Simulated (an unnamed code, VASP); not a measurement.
Cs: VASP beside the unnamed code

```
CELL_PARAMETERS angstrom
5.60317 0.00000 0.00000
-2.80159 4.85249 0.00000
0.00000 0.00000 9.31980
ATOMIC_POSITIONS crystal
Cs 0.66667 0.33333 0.75000
Cs 0.33333 0.66667 0.25000
```

Alike in both runs: task single point; functional PBE; k mesh 6 × 6 × 3; occupations fermi-dirac, width 0.05 eV; no spin polarisation.

|  | VASP | unnamed code |
| --- | --- | --- |
| version | VASP 6.6.1 | unnamed code |
| potentials or method | VASP PAW PBE potentials, release 64 (Cs_sv) | unnamed-code PAW |
| plane-wave cutoff (eV) | 520 | 420 |
| valence electrons in the cell | 18 | 18 |

```csv
,VASP,unnamed code,unnamed code less VASP
gap on the k mesh at the Fermi level (eV),none,none,-
pressure (GPa),-0.1,-0.1,+0.01
"traceless stress, the component that is largest in VASP (GPa)",-0.05,-0.05,0.000
```

A gap of «none» marks a metal or a gap that the smearing closes. With one functional, cell and mesh, what is left measures potentials, basis and numerics.

Spin-orbit coupling is off throughout.

Run times:

|  | VASP | unnamed code |
| --- | --- | --- |
| wall time | not given | 2.8 s |
| run on | 1 core | 2 threads |
| processor | Intel Xeon Platinum 8259CL (Skylake/Cascade Lake) | Intel Xeon at 2.7 GHz |
| launch command | `mpirun -np 1 vasp_std > vasp.out` | `dft run input.yaml --threads 2 --pin off --max-ram 5120MiB --backend cpu --events-out ev --progress --plain --runs-dir out` |

Each run was timed once on a host shared with other jobs, which can slow it. A run may also have computed things that aren't shown. The unnamed code was a development build.
